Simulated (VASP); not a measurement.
# AcTe (R-3m) in VASP: a series of runs

The runs below take AcTe through single point, relaxation of shape and atoms at fixed volume, with PBEsol.

Everything below comes from runs of VASP 6.6.1. Logs are shortened: lines on timing, memory, paths and dates and some standing lists are left out, and cuts for length are marked.

## 1. The cell of the first run

The typed cell holds 2 atoms: a = 4.666 Å, b = 4.666 Å, c = 4.666 Å, α = 60.02°, β = 60.02°, γ = 60.02°.

## 2. Single point, PBEsol

Contents of INCAR:

```
SYSTEM = AcTe
PREC = Accurate
ENCUT = 520
EDIFF = 1E-6
ISMEAR = 0
SIGMA = 0.05
LREAL = .False.
LASPH = .True.
NELM = 100
ALGO = Normal
ISIF = 2
LWAVE = .False.
LCHARG = .False.
GGA = PS
NBANDS = 16
```

Contents of KPOINTS:

```
Automatic mesh
0
Gamma
  8 8 8
  0 0 0
```

Contents of POSCAR:

```
AcTe
1.0
    2.3334772848      1.3472337385      3.8089780536
   -2.3334772848      1.3472337385      3.8089780536
    0.0000000000     -2.6944674770      3.8089780536
Ac Te
1 1
Direct
    0.5000000000      0.5000000000      0.5000000000
    0.0000000000      0.0000000000      0.0000000000
```

Potentials or basis: VASP PAW PBE potentials, release 64 (Ac, Te).

Launch:

```sh
$ cat potpaw_PBE.64/Ac/POTCAR potpaw_PBE.64/Te/POTCAR > POTCAR
$ mpirun -np 1 vasp_std > vasp.out
```

OUTCAR:

```text
SYSTEM = AcTe
   PREC = Accurate
   ENCUT = 520
   EDIFF = 1E-6
   ISMEAR = 0
   LREAL = .False.
   LASPH = .True.
   NELM = 100
   ISIF = 2
   GGA = PS

 ion  position               nearest neighbor table
   1  0.500  0.500  0.500-   2 3.30   2 3.30   2 3.30   2 3.30   2 3.30   2 3.30
   2  0.000  0.000  0.000-   1 3.30   1 3.30   1 3.30   1 3.30   1 3.30   1 3.30

  LATTYP: Found a trigonal (rhomboedric) cell.
 ALAT       =     4.6656691693
 COS(alpha) =     0.4997244602

  Lattice vectors:

 A1 = (   2.3334772848,   1.3472337385,   3.8089780536)
 A2 = (  -2.3334772848,   1.3472337385,   3.8089780536)
 A3 = (   0.0000000000,  -2.6944674770,   3.8089780536)

Analysis of symmetry for initial positions (statically):
=====================================================================
 Subroutine PRICEL returns:
 Original cell was already a primitive cell.

 Routine SETGRP: Setting up the symmetry group for a
 trigonal (rhombohedral) supercell.

 Subroutine GETGRP returns: Found 12 space group operations
 (whereof 12 operations were pure point group operations)
 out of a pool of 12 trial point group operations.

The static configuration has the point symmetry D_3d.

Analysis of symmetry for dynamics (positions and initial velocities):
=====================================================================
 Subroutine PRICEL returns:
 Original cell was already a primitive cell.

 Routine SETGRP: Setting up the symmetry group for a
 trigonal (rhombohedral) supercell.

 Subroutine GETGRP returns: Found 12 space group operations
 (whereof 12 operations were pure point group operations)
 out of a pool of 12 trial point group operations.

The dynamic configuration has the point symmetry D_3d.

 Subroutine INISYM returns: Found 12 space group operations
 (whereof 12 operations are pure point group operations),
 and found     1 'primitive' translations

----------------------------------------------------------------------------------------

                                     Primitive cell

  volume of cell :      71.8466

  direct lattice vectors                    reciprocal lattice vectors
     2.333477285  1.347233738  3.808978054     0.214272495  0.123710283  0.087512537
    -2.333477285  1.347233738  3.808978054    -0.214272495  0.123710283  0.087512537
     0.000000000 -2.694467477  3.808978054     0.000000000 -0.247420565  0.087512537

  length of vectors
     4.665669169  4.665669169  4.665669169     0.262441194  0.262441194  0.262441194
[... 75 lines left out ...]
   ISPIN  =      1    spin polarized calculation?
   LNONCOLLINEAR =      F non collinear calculations
   LSORBIT =      F    spin-orbit coupling
   LASPH  =      T    aspherical Exc in radial PAW
   ENCUT  =  520.0 eV  38.22 Ry    6.18 a.u.   8.68  8.68  8.68*2*pi/ulx,y,z
   NELM   =    100;   NELMIN=  2; NELMDL= -5     # of ELM steps
   EDIFF  = 0.1E-05   stopping-criterion for ELM
   LREAL  =      F    real-space projection
   EDIFFG = 0.1E-04   stopping-criterion for IOM
   NSW    =      0    number of steps for IOM
   IBRION =     -1    ionic relax: 0-MD 1-quasi-New 2-CG
   NFREE  =      0    steps in history (QN), initial steepest desc. (CG)
   ISIF   =      2    stress and relaxation
   ISYM   =      2    0-nonsym 1-usesym 2-fastsym
   POTIM  = 0.5000    time-step for ionic-motion
   TEBEG  =    0.0;   TEEND  =   0.0 temperature during run
   PSTRESS=    0.0 pullay stress
   NELECT =      17.0000    total number of electrons
   NUPDOWN=      -1.0000    fix difference up-down
   EMIN   =  10.00;   EMAX   =-10.00  energy-range for DOS
[... 5 lines left out ...]
     AMIX     =   0.40;   BMIX     =  1.00
     AMIX_MAG =   1.60;   BMIX_MAG =  1.00
  volume/ion in A,a.u.               =      35.92       242.42
  Fermi-wavevector in a.u.,A,eV,Ry     =   1.012564  1.913468 13.949855  1.025285
  Thomas-Fermi vector in A             =   2.145681
   LORBIT       =      0    0 simple, 1 ext, 2 COOP (PROOUT), +10 PAW based schemes
   GGA     = PS    functional components
   LHFCALC =     F    Hartree Fock is set to
   AEXX    =    0.0000 exact exchange contribution
   IVDW    =     0    specifies the selected vdW correction
   LEPSILON=     F    determine dielectric tensor
   LRPA    =     F    only Hartree local field effects (RPA)
 non-spin polarized calculation
 Gauss-broadening in eV      SIGMA  =   0.05
  energy-cutoff  :      520.00
  volume of cell :       71.85
 maximum number of plane-waves:      1964
   NGX = 17   NGY = 17   NGZ = 17

 number of electron      17.0000000 magnetization

 Free energy of the ion-electron system (eV)
  ---------------------------------------------------
  ext. energy  EPLUGINS =         0.00000000
  ---------------------------------------------------
  free energy    TOTEN  =       -11.04264934 eV

  energy without entropy =      -11.04104760  energy(sigma->0) =      -11.04184847

 E-fermi :   7.5035     XC(G=0):  -9.7115

 val. band max:        7.4848202429   @ k =  -0.2500   0.1250   0.1250
 cond. band min:       7.5338035552   @ k =   0.1250   0.0000  -0.0000
 fundamental gap:      0.0489833124
 Fermi energy:         7.5034803020

 k-point     1 :       0.0000    0.0000    0.0000
  band No.  band energies     occupation
      1     -28.5274      2.00000
      2      -8.2166      2.00000
      3      -8.2166      2.00000
      4      -8.2161      2.00000
      5      -4.9770      2.00000
      6       4.9321      2.00000
[... 433 lines left out ...]
      3      -8.2961      2.00000
      4      -8.2171      2.00000
      5      -4.1030      2.00000
      6       2.7176      2.00000
[... 8 lines left out ...]
     15      11.7281      0.00000
     16      12.0143      0.00000

 [... further k-points ...]

------------------------ aborting loop because EDIFF is reached ----------------------------------------

  FORCE on cell =-STRESS in cart. coord.  units (eV):
  Direction    XX          YY          ZZ          XY          YZ          ZX
  --------------------------------------------------------------------------------------
  -------------------------------------------------------------------------------------
  Total        0.0319535      0.0319535      0.0341645      0.0000000      0.0000000     -0.0000000
  in kB        0.7125625      0.7125625      0.7618676      0.0000000      0.0000000     -0.0000000
  external PRESSURE =       0.7289975 kB  Pullay stress =       0.0000000 kB

 VOLUME and BASIS-vectors are now :
 -----------------------------------------------------------------------------
  energy-cutoff  :      520.00
  volume of cell :       71.85
      direct lattice vectors                 reciprocal lattice vectors
     2.333477285  1.347233738  3.808978054     0.214272495  0.123710283  0.087512537
    -2.333477285  1.347233738  3.808978054    -0.214272495  0.123710283  0.087512537
     0.000000000 -2.694467477  3.808978054     0.000000000 -0.247420565  0.087512537

 POSITION                                       TOTAL-FORCE (eV/Angst)
 -----------------------------------------------------------------------------------
      0.00000      0.00000      5.71347         0.000000     -0.000000     -0.000000
      0.00000      0.00000      0.00000         0.000000      0.000000      0.000000
 -----------------------------------------------------------------------------------
    total drift:                               -0.000000     -0.000000      0.000000

  FREE ENERGIE OF THE ION-ELECTRON SYSTEM (eV)
  ---------------------------------------------------
  free  energy   TOTEN  =       -11.0426493370 eV

  energy  without entropy=      -11.0410476000  energy(sigma->0) =      -11.04184847
```

OSZICAR:

```text
N       E                     dE             d eps       ncg     rms          rms(c)
DAV:   1     0.121132593475E+03    0.12113E+03   -0.59893E+03  2080   0.866E+02
DAV:   2     0.303457439438E+01   -0.11810E+03   -0.11219E+03  2152   0.220E+02
DAV:   3    -0.103756677059E+02   -0.13410E+02   -0.13095E+02  3688   0.737E+01
DAV:   4    -0.110864910552E+02   -0.71082E+00   -0.70953E+00  3184   0.146E+01
DAV:   5    -0.111072032244E+02   -0.20712E-01   -0.20709E-01  3416   0.219E+00    0.128E+01
DAV:   6    -0.110540677971E+02    0.53135E-01   -0.89640E-02  2744   0.148E+00    0.796E+00
DAV:   7    -0.110445956022E+02    0.94722E-02   -0.10265E-01  3296   0.174E+00    0.371E-01
DAV:   8    -0.110425755459E+02    0.20201E-02   -0.19385E-02  2848   0.706E-01    0.888E-02
DAV:   9    -0.110426434933E+02   -0.67947E-04   -0.10956E-03  3080   0.235E-01    0.530E-02
DAV:  10    -0.110426487113E+02   -0.52180E-05   -0.63831E-05  3136   0.497E-02    0.251E-02
DAV:  11    -0.110426493370E+02   -0.62574E-06   -0.71008E-06  3200   0.161E-02
   1 F= -.11042649E+02 E0= -.11041848E+02  d E =-.160174E-02
```

It took 74 s on 1 thread of Intel Xeon Platinum 8488C (Sapphire Rapids), shared host; peak memory 0.27 GiB.

Results:

```yaml
Free_energy: -11.0426 eV
Pressure: 0.1 GPa
Band_gap_on_the_k_mesh: zero (an odd number of electrons rules out a gap without spin polarisation)
```

Caveat: the PAW data sets were made with another functional, which shifts forces and pressure a little; spin-orbit coupling is left out, which moves the levels of the heavy elements; an odd number of electrons without spin polarisation forces a metal; a magnetic or distorted state may lie lower.

## 3. Relaxation of shape and atoms at fixed volume, PBEsol

Contents of INCAR:

```
PREC = Accurate
ENCUT = 600
EDIFF = 1E-7
ISMEAR = 0
SIGMA = 0.05
LREAL = F
LASPH = T
NELM = 100
ALGO = Normal
ISIF = 4
LWAVE = F
LCHARG = F
GGA = PS
IBRION = 2
NSW = 60
EDIFFG = -0.01
```

Contents of KPOINTS:

```
Automatic mesh
0
Gamma
  8 8 8
```

Contents of POSCAR:

```
AcTe
1.0
    2.3418493757      1.3520673674      3.7817926085
   -2.3418493757      1.3520673674      3.7817926085
    0.0000000000     -2.7041347349      3.7817926085
Ac Te
1 1
Direct
    0.5000000000      0.5000000000      0.5000000000
    0.0000000000      0.0000000000      0.0000000000
```

Potentials or basis: VASP PAW PBE potentials, release 64 (Ac, Te).

Launch:

```sh
$ cat potpaw_PBE.64/Ac/POTCAR potpaw_PBE.64/Te/POTCAR > POTCAR
$ mpirun -np 1 vasp_std > vasp.out
```

Run time: 2.6 min. Hardware: 1 thread of Intel Xeon Platinum 8488C (Sapphire Rapids), shared host; peak memory 0.32 GiB.

The run converged. Its results:

```yaml
Free_energy: -11.0426 eV
Energy_gained_by_relaxing: 0.1 meV/atom
Ionic_steps: 3
Pressure_after_relaxing: 0.1 GPa
Band_gap_on_the_k_mesh: zero (an odd number of electrons rules out a gap without spin polarisation)
```

The path:
| step | energy change (eV) | largest force (eV/Å) | pressure (GPa) | volume (Å³) |
| --- | --- | --- | --- | --- |
| 1 | 0.0000 | 0.0000 | 0.09 | 71.85 |
| 2 | -0.0001 | 0.0000 | 0.09 | 71.85 |
| 3 | -0.0002 | 0.0000 | 0.09 | 71.85 |

Final structure:
```cif
data_structure
_symmetry_space_group_name_H-M 'P 1'
_symmetry_Int_Tables_number 1
_cell_length_a 4.6592
_cell_length_b 4.6592
_cell_length_c 4.6592
_cell_angle_alpha 60.204
_cell_angle_beta 60.204
_cell_angle_gamma 60.204
_cell_volume 71.85
loop_
_atom_site_label
_atom_site_type_symbol
_atom_site_fract_x
_atom_site_fract_y
_atom_site_fract_z
_atom_site_occupancy
Ac1 Ac 0.50000 0.50000 0.50000 1
Te1 Te 0.00000 0.00000 0.00000 1
```

Levels at points of the mesh, in eV from the Fermi level:
```csv
k point,band 5,band 6,band 7,band 8,band 9,band 10,band 11,band 12
"(0.00, 0.00, 0.00)",-12.48,-2.58,-2.58,-2.56,0.02,0.02,0.06,0.49
"(0.50, 0.00, 0.00)",-11.14,-5.52,-4.04,-4.02,1.34,2.46,2.57,2.62
"(0.50, 0.50, 0.00)",-12.13,-3.47,-2.82,-2.81,-1.68,1.89,2.08,3.57
"(0.50, 0.50, 0.50)",-11.14,-5.52,-4.05,-4.05,1.34,2.48,2.61,2.61
```

Caveat: the PAW data sets were made with another functional, which shifts forces and pressure a little; spin-orbit coupling is left out, which moves the levels of the heavy elements; an odd number of electrons without spin polarisation forces a metal; a magnetic or distorted state may lie lower.

## 4. Single point, PBEsol

Contents of INCAR:

```
PREC = Accurate
ENCUT = 520
EDIFF = 1E-6
ISMEAR = 0
SIGMA = 0.05
LREAL = F
LASPH = T
NELM = 100
ALGO = Normal
ISIF = 2
LWAVE = F
LCHARG = T
GGA = PS
LELF = T
LVHAR = T
NBANDS = 16
```

KPOINTS is that of step 3.

Contents of POSCAR:

```
AcTe
1.0
    2.3341274493      1.3476091112      3.8100393291
   -2.3341274493      1.3476091112      3.8100393291
    0.0000000000     -2.6952182223      3.8100393291
Ac Te
1 1
Direct
    0.5000000000      0.5000000000      0.5000000000
    0.0000000000      0.0000000000      0.0000000000
```

Launch:

```sh
$ cat potpaw_PBE.64/Ac/POTCAR potpaw_PBE.64/Te/POTCAR > POTCAR
$ mpirun -np 1 vasp_std > vasp.out
```

Run time: 60 s. Hardware: 1 thread of Intel Xeon Platinum 8488C (Sapphire Rapids), shared host; peak memory 0.27 GiB.

It converged, with:

* Free energy: -11.0427 eV
* Pressure: 0.0 GPa
* Band gap on the k mesh: zero (an odd number of electrons rules out a gap without spin polarisation)

Levels at points of the mesh, in eV from the Fermi level:
```tsv
k point	band 5	band 6	band 7	band 8	band 9	band 10	band 11	band 12
(0.00, 0.00, 0.00)	-12.48	-2.57	-2.57	-2.57	0.03	0.03	0.04	0.49
(0.50, 0.00, 0.00)	-11.14	-5.52	-4.03	-4.03	1.34	2.47	2.59	2.60
(0.50, 0.50, 0.00)	-12.12	-3.48	-2.81	-2.81	-1.68	1.89	2.08	3.57
(0.50, 0.50, 0.50)	-11.14	-5.52	-4.03	-4.03	1.34	2.47	2.60	2.60
```

Caveat: the PAW data sets were made with another functional, which shifts forces and pressure a little; spin-orbit coupling is left out, which moves the levels of the heavy elements; an odd number of electrons without spin polarisation forces a metal; a magnetic or distorted state may lie lower.

## 5. Single point, PBEsol (37.39 Å³/atom)

This run uses another cell than the first one, of 37.39 Å³/atom.

Contents of INCAR:

```
  PREC = Accurate
  ENCUT = 520
  EDIFF = 1E-6
  ISMEAR = 0
  SIGMA = 0.05
  LREAL = F
  LASPH = T
  NELM = 100
  ALGO = Normal
  ISIF = 2
  LWAVE = F
  LCHARG = T
  GGA = PS
  LELF = T
  LVHAR = T
  NBANDS = 16
```

KPOINTS is that of step 4.

Contents of POSCAR:

```
AcTe
1.0
    2.3648431750      1.3653428437      3.8601771752
   -2.3648431750      1.3653428437      3.8601771752
    0.0000000000     -2.7306856873      3.8601771752
Ac Te
1 1
Direct
    0.5000000000      0.5000000000      0.5000000000
    0.0000000000      0.0000000000      0.0000000000
```

Launch:

```sh
$ cat potpaw_PBE.64/Ac/POTCAR potpaw_PBE.64/Te/POTCAR > POTCAR
$ mpirun -np 1 vasp_std > vasp.out
```

It took 65 s on 1 thread of Intel Xeon Platinum 8488C (Sapphire Rapids), shared host; peak memory 0.28 GiB.

It converged, with:

| Quantity | Value |
| --- | --- |
| Free energy | -11.0236 eV |
| Pressure | -2.1 GPa |
| Band gap on the k mesh | zero (an odd number of electrons rules out a gap without spin polarisation) |

Levels at points of the mesh, in eV from the Fermi level:
```csv
k point,band 6,band 7,band 8,band 9,band 10,band 11
"(0.00, 0.00, 0.00)",-2.59,-2.59,-2.59,0.03,0.03,0.04
"(0.50, 0.00, 0.00)",-5.42,-3.97,-3.97,1.29,2.32,2.46
"(0.50, 0.50, 0.00)",-3.54,-2.86,-2.86,-1.61,1.66,1.96
"(0.50, 0.50, 0.50)",-5.42,-3.97,-3.97,1.29,2.33,2.47
```

Caveat: the PAW data sets were made with another functional, which shifts forces and pressure a little; spin-orbit coupling is left out, which moves the levels of the heavy elements; an odd number of electrons without spin polarisation forces a metal; a magnetic or distorted state may lie lower.

[end of part 1 of 2]

The gap in the log of VASP goes by the Fermi energy; the results here count the filled bands.